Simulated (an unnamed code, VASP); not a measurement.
# HfIn4SiO6 in VASP and in the unnamed code

Contents of POSCAR:

```
HfIn4SiO6
1.0
    5.2774300000      0.0000000000      0.0000000000
   -2.6387200000      4.5703900000      0.0000000000
    0.0000000000      0.0000000000     10.5590500000
Hf In Si O
1 4 1 6
Direct
    0.6666700000      0.3333300000      0.0000000000
    0.0000000000      0.0000000000      0.3044600000
    0.0000000000      0.0000000000      0.6955400000
    0.3333300000      0.6666700000      0.7891900000
    0.3333300000      0.6666700000      0.2108100000
    0.0000000000      0.0000000000      0.0000000000
    0.9730000000      0.7049600000      0.8997200000
    0.2950400000      0.0270000000      0.1002800000
    0.2950400000      0.2680400000      0.8997200000
    0.7319600000      0.7049600000      0.1002800000
    0.7319600000      0.0270000000      0.8997200000
    0.9730000000      0.2680400000      0.1002800000
```

File INCAR.step1:

```
  PREC = Accurate
  ENCUT = 520
  EDIFF = 1E-5
  ISMEAR = -1
  SIGMA = 0.05
  LREAL = False
  LASPH = True
  NELM = 80
  ALGO = Normal
  ISIF = 2
  LWAVE = True
  LCHARG = False
  NBANDS = 63
  GGA = PE
  KPAR = 2
```

Contents of INCAR.step2:

```
  PREC = Accurate
  ENCUT = 520
  EDIFF = 1E-7
  ISMEAR = -1
  SIGMA = 0.05
  LREAL = False
  LASPH = True
  NELM = 80
  ALGO = Normal
  ISIF = 2
  LWAVE = False
  LCHARG = False
  GGA = B3
  LHFCALC = True
  AEXX = 0.2
  AGGAX = 0.72
  AGGAC = 0.81
  ALDAC = 0.19
  PRECFOCK = Fast
  NBANDS = 63
  ISTART = 1
  KPAR = 2
```

File KPOINTS:

```
regular mesh
0
Gamma
  3 3 1
```

The input input.yaml:

```yaml
crystal:
  lattice:
    - [5.27743, 0.0, 0.0]
    - [-2.63872, 4.57039, 0.0]
    - [0.0, 0.0, 10.55905]
  atoms:
    - { symbol: Hf, position: [0.66667, 0.33333, 0.0] }
    - { symbol: In, position: [0.0, 0.0, 0.30446] }
    - { symbol: In, position: [0.0, 0.0, 0.69554] }
    - { symbol: In, position: [0.33333, 0.66667, 0.78919] }
    - { symbol: In, position: [0.33333, 0.66667, 0.21081] }
    - { symbol: Si, position: [0.0, 0.0, 0.0] }
    - { symbol: O, position: [0.973, 0.70496, 0.89972] }
    - { symbol: O, position: [0.29504, 0.027, 0.10028] }
    - { symbol: O, position: [0.29504, 0.26804, 0.89972] }
    - { symbol: O, position: [0.73196, 0.70496, 0.10028] }
    - { symbol: O, position: [0.73196, 0.027, 0.89972] }
    - { symbol: O, position: [0.973, 0.26804, 0.10028] }
hamiltonian:
  xc: b3lyp
  pseudopotentials: { kind: paw }
kpoints:
  mp_grid: { grid: [3, 3, 1] }
scf:
  occupations: { method: fermi_dirac, width: 0.05 }
output:
  forces: true
  stress: true
  eigenvalues: true
```

Alike in both runs: task single point; functional B3LYP; k mesh 3 × 3 × 1; occupations fermi-dirac, width 0.05 eV; no spin polarisation.

|  | VASP | unnamed code |
| --- | --- | --- |
| version | VASP 6.6.1 | unnamed code |
| potentials or method | VASP PAW PBE potentials, release 64 (Hf_pv, In_d, Si, O) | unnamed-code PAW |
| plane-wave cutoff (eV) | 520 | 420 |
| valence electrons in the cell | 102 | 118 |

|  | VASP | unnamed code | unnamed code less VASP |
| --- | --- | --- | --- |
| gap on the k mesh at the Fermi level (eV) | 0.91 | 0.90 | -0.013 |
| least direct gap on the mesh (eV) | 2.70 | 2.70 | -0.004 |
| pressure (GPa) | -0.5 | -0.1 | +0.34 |
| traceless stress, the component that is largest in VASP (GPa) | 0.16 | -0.09 | -0.245 |
| rms of the force components (eV/Å) | 0.077 | 0.072 | -0.0048 |

VASP's potentials were made for PBE, not for B3LYP. Atom by atom the forces differ by 0.077 eV/Å (rms over components). VASP's potentials hold 102 valence electrons a cell and the unnamed code's 118, so a difference there can come from the potentials and not from the codes.

The k mesh is coarse, so the values compare programs but aren't converged. Spin-orbit coupling is off throughout. Noted on the unnamed code's run: odd divisions of the mesh miss points on the zone boundary, where band edges often lie, so the gap on the mesh can be too wide.

Run times:

|  | VASP | unnamed code |
| --- | --- | --- |
| wall time | not given | 18 s |
| run on | 2 cores (one MPI rank each) | 8 threads |
| processor | Intel Xeon Platinum 8175M (Skylake/Cascade Lake) | Arm Neoverse V2 |
| launch command | `mpirun -np 2 vasp_std > vasp.out` | `dft run input.yaml --threads 8 --pin off --max-ram 20480MiB --backend cpu --events-out ev --progress --plain --runs-dir out` |

Each time is that of a single run on a shared host, so it is rough. A time includes anything else that the run computed. The unnamed code was a development build. These times show the scale of the cost.
